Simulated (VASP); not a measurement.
# CdTe (P1) in VASP: single point with r2SCAN

Aim: the single point of CdTe with r2SCAN.

Everything below comes from runs of VASP 6.6.1. Logs are shortened: lines on timing, memory, paths and dates and some standing lists are left out, and cuts for length are marked.

**1. The cell of the first run**

The typed cell holds 8 atoms: a = 7.966 Å, b = 7.805 Å, c = 4.559 Å, α = 94.14°, β = 88.82°, γ = 69.55°.

**2. Single point, r2SCAN**

POSCAR reads:

```
CdTe
1.0
   -3.1701878900      3.2870885600      6.5268073500
    2.9254070100     -3.3283958300      6.4250700400
    3.0908483200      3.3507925600     -0.0715222900
Te Cd
4 4
Direct
    0.1653460000      0.1074750000      0.5424310000
    0.1393470000      0.6028440000      0.9689490000
    0.6270870000      0.0804050000      0.9917660000
    0.6554540000      0.5820960000      0.4977300000
    0.0309720000      0.9887630000      0.9764170000
    0.9957430000      0.5009420000      0.4724480000
    0.5151770000      0.0049320000      0.4514160000
    0.5165780000      0.4938390000      0.0888280000
```

INCAR.step1 reads:

```
SYSTEM = CdTe
PREC = Accurate
ENCUT = 520
ISMEAR = 1
SIGMA = 0.1364
LREAL = .False.
LASPH = .True.
NELM = 100
NBANDS = 46
GGA = PE
ALGO = Normal
EDIFF = 1E-4
LWAVE = .True.
LCHARG = .False.
```

INCAR.step2 reads:

```
SYSTEM = CdTe
PREC = Accurate
ENCUT = 520
EDIFF = 1E-6
ISMEAR = 1
SIGMA = 0.1364
LREAL = .False.
LASPH = .True.
NELM = 100
ALGO = Normal
ISIF = 2
LWAVE = .False.
LCHARG = .False.
METAGGA = R2SCAN
LMIXTAU = .True.
NBANDS = 46
ISTART = 1
```

KPOINTS reads:

```
Automatic mesh
0
Gamma
  3 3 4
  0.5 0.5 0
```

Potentials or basis: VASP PAW PBE potentials, release 64 (Te, Cd).

Command:

```console
cat potpaw_PBE.64/Te/POTCAR potpaw_PBE.64/Cd/POTCAR > POTCAR
cp INCAR.step1 INCAR
mpirun -np 1 vasp_std > vasp.out
cp INCAR.step2 INCAR
mpirun -np 1 vasp_std > vasp.out
```

OUTCAR:

```text
SYSTEM = CdTe
   PREC = Accurate
   ENCUT = 520
   EDIFF = 1E-6
   ISMEAR = 1
   LREAL = .False.
   LASPH = .True.
   NELM = 100
   ISIF = 2
   METAGGA = R2SCAN
   ISTART = 1

 ion  position               nearest neighbor table
   1  0.165  0.107  0.542-   5 2.61   7 2.63   6 2.94   5 3.02
   2  0.139  0.603  0.969-   6 2.75   5 2.83   6 2.83   8 2.90
   3  0.627  0.080  0.992-   7 2.45   7 2.73   8 3.03   5 3.04
   4  0.655  0.582  0.498-   8 2.37   6 2.56   8 3.10   7 3.12
   5  0.031  0.989  0.976-   1 2.61   2 2.83   1 3.02   3 3.04
   6  0.996  0.501  0.472-   4 2.56   2 2.75   2 2.83   1 2.94
   7  0.515  0.005  0.451-   3 2.45   1 2.63   3 2.73   4 3.12
   8  0.517  0.494  0.089-   4 2.37   2 2.90   3 3.03   4 3.10

  LATTYP: Found a triclinic cell.
 ALAT       =     4.5591961523
 B/A-ratio  =     2.9209999901
 C/A-ratio  =     1.9192092353
 COS(alpha) =     0.0047526858
 COS(beta)  =     0.4566181445
 COS(gamma) =     0.7393653525

  Lattice vectors:

 A1 = (   3.0908483200,   3.3507925600,  -0.0715222900)
 A2 = (   0.0861017400,  13.3170695100,  -0.0413072700)
 A3 = (   6.0162553300,   0.0223967300,   6.3535477500)

Analysis of symmetry for initial positions (statically):
=====================================================================
 Subroutine PRICEL returns:
 Original cell was already a primitive cell.

 Routine SETGRP: Setting up the symmetry group for a
 triclinic supercell.

 Subroutine GETGRP returns: Found  1 space group operations
 (whereof  1 operations were pure point group operations)
 out of a pool of  2 trial point group operations.

The static configuration has the point symmetry C_1 .

Analysis of symmetry for dynamics (positions and initial velocities):
=====================================================================
 Subroutine PRICEL returns:
 Original cell was already a primitive cell.

 Routine SETGRP: Setting up the symmetry group for a
 triclinic supercell.

 Subroutine GETGRP returns: Found  1 space group operations
 (whereof  1 operations were pure point group operations)
 out of a pool of  2 trial point group operations.

The dynamic configuration has the point symmetry C_1 .

 Subroutine INISYM returns: Found  1 space group operations
 (whereof  1 operations are pure point group operations),
 and found     1 'primitive' translations

----------------------------------------------------------------------------------------

                                     Primitive cell

  volume of cell :     264.5859

  direct lattice vectors                    reciprocal lattice vectors
    -3.170187890  3.287088560  6.526807350    -0.080469233  0.075847393  0.075929974
     2.925407010 -3.328395830  6.425070040     0.083545948 -0.075388123  0.078547406
     3.090848320  3.350792560 -0.071522290     0.161926908  0.149147218  0.003535972

  length of vectors
     7.965818015  7.804982383  4.559196152     0.134139798  0.137233339  0.220176564

  position of ions in fractional coordinates (direct lattice)
     0.165346000  0.107475000  0.542431000
     0.139347000  0.602844000  0.968949000
     0.627087000  0.080405000  0.991766000
     0.655454000  0.582096000  0.497730000
     0.030972000  0.988763000  0.976417000
     0.995743000  0.500942000  0.472448000
     0.515177000  0.004932000  0.451416000
     0.516578000  0.493839000  0.088828000

  ion indices of the primitive-cell ions
   primitive index   ion index
                 1           1
                 2           2
                 3           3
                 4           4
                 5           5
                 6           6
                 7           7
                 8           8

----------------------------------------------------------------------------------------

 KPOINTS: Automatic mesh

Automatic generation of k-mesh.
 Grid dimensions read from file:
 generate k-points for:    3    3    4

 Generating k-lattice:

  Cartesian coordinates                     Fractional coordinates (reciprocal lattice)
    -0.026823078  0.025282464  0.025309991     0.333333333  0.000000000  0.000000000
     0.027848649 -0.025129374  0.026182469     0.000000000  0.333333333 -0.000000000
     0.040481727  0.037286805  0.000883993     0.000000000 -0.000000000  0.250000000

  Length of vectors
     0.044713266  0.045744446  0.055044141

  Shift w.r.t. Gamma in fractional coordinates (k-lattice)
     0.500000000  0.500000000  0.000000000

 Subroutine IBZKPT returns following result:
 ===========================================

 Found     19 irreducible k-points:

 Following reciprocal coordinates:
            Coordinates               Weight
  0.166667  0.166667  0.000000      2.000000
  0.500000  0.166667  0.000000      2.000000
 -0.166667  0.166667 -0.000000      2.000000
  0.166667  0.500000 -0.000000      2.000000
  0.500000  0.500000  0.000000      1.000000
  0.166667  0.166667  0.250000      2.000000
[... 11 lines left out ...]
  0.166667  0.500000  0.500000      2.000000
  0.500000  0.500000  0.500000      1.000000
   k-points           NKPTS =     19   k-points in BZ     NKDIM =     19   number of bands    NBANDS=     46
   number of dos      NEDOS =    301   number of ions     NIONS =      8
   total plane-waves  NPLWV = 129600
   dimension x,y,z NGX =    60 NGY =   60 NGZ =   36
   dimension x,y,z NGXF=   120 NGYF=  120 NGZF=   72
   ions per type =               4   4
   NGX,Y,Z   is equivalent  to a cutoff of  12.52, 12.78, 13.13 a.u.
   NGXF,Y,Z  is equivalent  to a cutoff of  25.04, 25.56, 26.25 a.u.
 SYSTEM =  CdTe
   PREC   = accura    normal or accurate (medium, high low for compatibility)
   ISTART =      1    job   : 0-new  1-cont  2-samecut
   ICHARG =      0    charge: 1-file 2-atom 10-const
   ISPIN  =      1    spin polarized calculation?
   LNONCOLLINEAR =      F non collinear calculations
   LSORBIT =      F    spin-orbit coupling
   LASPH  =      T    aspherical Exc in radial PAW
   ENCUT  =  520.0 eV  38.22 Ry    6.18 a.u.  14.81 14.51  8.48*2*pi/ulx,y,z
   NELM   =    100;   NELMIN=  2; NELMDL=  0     # of ELM steps
   EDIFF  = 0.1E-05   stopping-criterion for ELM
   LREAL  =      F    real-space projection
   EDIFFG = 0.1E-04   stopping-criterion for IOM
   NSW    =      0    number of steps for IOM
   IBRION =     -1    ionic relax: 0-MD 1-quasi-New 2-CG
   NFREE  =      0    steps in history (QN), initial steepest desc. (CG)
   ISIF   =      2    stress and relaxation
   ISYM   =      2    0-nonsym 1-usesym 2-fastsym
   POTIM  = 0.5000    time-step for ionic-motion
   TEBEG  =    0.0;   TEEND  =   0.0 temperature during run
   PSTRESS=    0.0 pullay stress
   NELECT =      72.0000    total number of electrons
   NUPDOWN=      -1.0000    fix difference up-down
   EMIN   =  10.00;   EMAX   =-10.00  energy-range for DOS
   EFERMI =   0.00;   METHOD = LEGACY
   ISMEAR =     1;   SIGMA  =   0.14  broadening in eV -4-tet -1-fermi 0-gaus
   EFERMI_NEDOS =   21; number of points for ismear=-14 and -15
   IALGO  =     38    algorithm
   IMIX   =      4    mixing-type and parameters
     AMIX     =   0.40;   BMIX     =  1.00
     AMIX_MAG =   1.60;   BMIX_MAG =  1.00
  volume/ion in A,a.u.               =      33.07       223.19
  Fermi-wavevector in a.u.,A,eV,Ry     =   1.060873  2.004760 15.312701  1.125452
  Thomas-Fermi vector in A             =   2.196269
   LORBIT       =      0    0 simple, 1 ext, 2 COOP (PROOUT), +10 PAW based schemes
   METAGGA = R2SCAN    functional components
   LHFCALC =     F    Hartree Fock is set to
   AEXX    =    0.0000 exact exchange contribution
   IVDW    =     0    specifies the selected vdW correction
   LEPSILON=     F    determine dielectric tensor
   LRPA    =     F    only Hartree local field effects (RPA)
 non-spin polarized calculation
 Methfessel and Paxton  Order N= 1 SIGMA  =   0.14
  energy-cutoff  :      520.00
  volume of cell :      264.59
 maximum number of plane-waves:      7151
 NGX is ok and might be reduce to    60
   NGX = 29   NGY = 29   NGZ = 17

 number of electron      72.0000009 magnetization

 Free energy of the ion-electron system (eV)
  ---------------------------------------------------
  ext. energy  EPLUGINS =         0.00000000
  ---------------------------------------------------
  free energy    TOTEN  =      -184.33534823 eV

  energy without entropy =     -184.33775438  energy(sigma->0) =     -184.33615028

 E-fermi :   2.4630     XC(G=0):  -9.2320

 val. band max:        2.3828343791   @ k =   0.1667   0.1667   0.0000
 cond. band min:       4.3541577480   @ k =   0.1667   0.1667   0.0000
 fundamental gap:      1.9713233689
 Fermi energy:         2.4629668700

 k-point     1 :       0.1667    0.1667    0.0000
  band No.  band energies     occupation
      1      -9.6536      2.00000
      2      -9.2706      2.00000
      3      -8.9884      2.00000
      4      -8.7573      2.00000
      5      -6.7610      2.00000
      6      -6.6564      2.00000
[... 38 lines left out ...]
     45       7.6466      0.00000
     46       8.1322      0.00000

 k-point     2 :       0.5000    0.1667    0.0000
  band No.  band energies     occupation
      1      -9.5918      2.00000
      2      -9.2494      2.00000
      3      -9.0625      2.00000
      4      -8.7706      2.00000
      5      -6.7517      2.00000
      6      -6.6575      2.00000
[... 38 lines left out ...]
     45       8.0362      0.00000
     46       8.1810      0.00000

 k-point     3 :      -0.1667    0.1667   -0.0000
  band No.  band energies     occupation
      1      -9.6370      2.00000
      2      -9.2782      2.00000
      3      -9.0064      2.00000
      4      -8.7503      2.00000
      5      -6.7605      2.00000
      6      -6.6561      2.00000
[... 773 lines left out ...]
     45       8.4387      0.00000
     46       9.0298      0.00000

 k-point    19 :       0.5000    0.5000    0.5000
  band No.  band energies     occupation
      1      -9.4493      2.00000
      2      -8.9933      2.00000
      3      -8.8868      2.00000
      4      -8.6934      2.00000
      5      -6.6851      2.00000
      6      -6.5500      2.00000
[... 38 lines left out ...]
     45       8.4237      0.00000
     46       8.6284      0.00000

------------------------ aborting loop because EDIFF is reached ----------------------------------------

  FORCE on cell =-STRESS in cart. coord.  units (eV):
  Direction    XX          YY          ZZ          XY          YZ          ZX
  --------------------------------------------------------------------------------------
  -------------------------------------------------------------------------------------
  Total       10.2790613      9.3308685     10.4059150      5.5110950      3.8202103     -1.6852186
  in kB       62.2439840     56.5022828     63.0121361     33.3719685     23.1329598    -10.2046981
  external PRESSURE =      60.5861343 kB  Pullay stress =       0.0000000 kB

 VOLUME and BASIS-vectors are now :
 -----------------------------------------------------------------------------
  energy-cutoff  :      520.00
  volume of cell :      264.59
      direct lattice vectors                 reciprocal lattice vectors
    -3.170187890  3.287088560  6.526807350    -0.080469233  0.075847393  0.075929974
     2.925407010 -3.328395830  6.425070040     0.083545948 -0.075388123  0.078547406
     3.090848320  3.350792560 -0.071522290     0.161926908  0.149147218  0.003535972

 POSITION                                       TOTAL-FORCE (eV/Angst)
 -----------------------------------------------------------------------------------
      1.46680      2.00336      1.73092        -0.102448     -1.822705     -0.472973
      4.31668      1.69829      4.71350         0.218996      0.543852      0.582296
      1.31263      5.11687      4.53855        -1.730137     -1.191660      2.728440
      1.16336      1.88488      7.98243         3.506357      1.880246      1.485322
      5.81230      0.08258      6.48518         1.057464      0.788059     -0.863779
     -0.23097      3.18884      9.68382        -1.260080      0.711642      0.801802
     -0.22352      3.18962      3.36186         0.779148      2.094007     -1.319386
      0.08158      0.35199      6.53820        -2.469299     -3.003440     -2.941721
 -----------------------------------------------------------------------------------
    total drift:                                0.000164      0.000905      0.000789

  FREE ENERGIE OF THE ION-ELECTRON SYSTEM (eV)
  ---------------------------------------------------
  free  energy   TOTEN  =      -184.3353482266 eV

  energy  without entropy=     -184.3377543848  energy(sigma->0) =     -184.33615028
```

Run time: 8.4 min. Hardware: 1 thread of AMD EPYC 9R45 (Zen 5), shared host; peak memory 0.43 GiB.

Results:

```
Free energy            : -184.3353 eV
Pressure               : 6.1 GPa
Largest force          : 4.876 eV/Å
Band gap on the k mesh : 1.97 eV, direct
```

Forces in eV/Å, atoms in the order of the input:
```
Te  -0.102 -1.823 -0.473
Te   0.219  0.544  0.582
Te  -1.730 -1.192  2.728
Te   3.506  1.880  1.485
Cd   1.057  0.788 -0.864
Cd  -1.260  0.712  0.802
Cd   0.779  2.094 -1.319
Cd  -2.469 -3.003 -2.942
```

Caveat: the PAW data sets were made with another functional, which shifts forces and pressure a little; spin-orbit coupling is left out, which moves the levels of the heavy elements. A k mesh can miss the band edges.
